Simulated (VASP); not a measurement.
Set up this calculation in VASP 6.6.1, as the native input.

* Task: single point
* Functional: PBEsol
* Potentials or basis: VASP PAW PBE potentials, release 64 (B, P)
* Cutoff: 500 eV
* k mesh: 8 × 8 × 8
* Occupations: gaussian, width 0.01 eV
* Spin: no spin polarisation
* Dipole correction: no
* Further INCAR settings: ALGO = Normal; EDIFF = 1e-06; NBANDS = 11

The structure of BP lies in POSCAR:

```
BP
1.0
    0.0113003514      2.2657204658      2.2657204658
    2.2657204658      0.0113003514      2.2657204658
    2.2657204658      2.2657204658      0.0113003514
B P
1 1
Direct
   -0.0002221714     -0.0002221714     -0.0002221714
    0.7502221714      0.7502221714      0.7502221714
```

This cell differs from its parent crystal: equal xy, yz and zx engineering shears of +0.5 %.

One way to write it, as run:

INCAR

```
SYSTEM = BP
PREC = Accurate
ENCUT = 500
EDIFF = 1E-6
ISMEAR = 0
SIGMA = 0.01
LREAL = .FALSE.
LASPH = .TRUE.
NELM = 120
ALGO = Normal
ISIF = 2
LWAVE = .FALSE.
LCHARG = .FALSE.
GGA = PS
NBANDS = 11
GGA_COMPAT = .FALSE.
```

KPOINTS

```
regular mesh
0
G
  8 8 8
  0 0 0
```

Potentials or basis: VASP PAW PBE potentials, release 64 (B, P).

Command:

```console
$ cat potpaw_PBE.64/B/POTCAR potpaw_PBE.64/P/POTCAR > POTCAR
$ mpirun -np 1 vasp_std > vasp.out
```

Results of the run:

* Pressure: 0.1 GPa
* Band gap on the k mesh: 1.12 eV, indirect (least direct gap 3.26 eV)

Caveat: the cell differs from its parent crystal (equal xy, yz and zx engineering shears of +0.5 %); the PAW data sets were made with another functional, which shifts forces and pressure a little.

It took 4.3 s on 1 thread of Intel(R) Xeon(R) 6975P-C (Granite Rapids), on a shared host, peak memory 0.13 GiB.
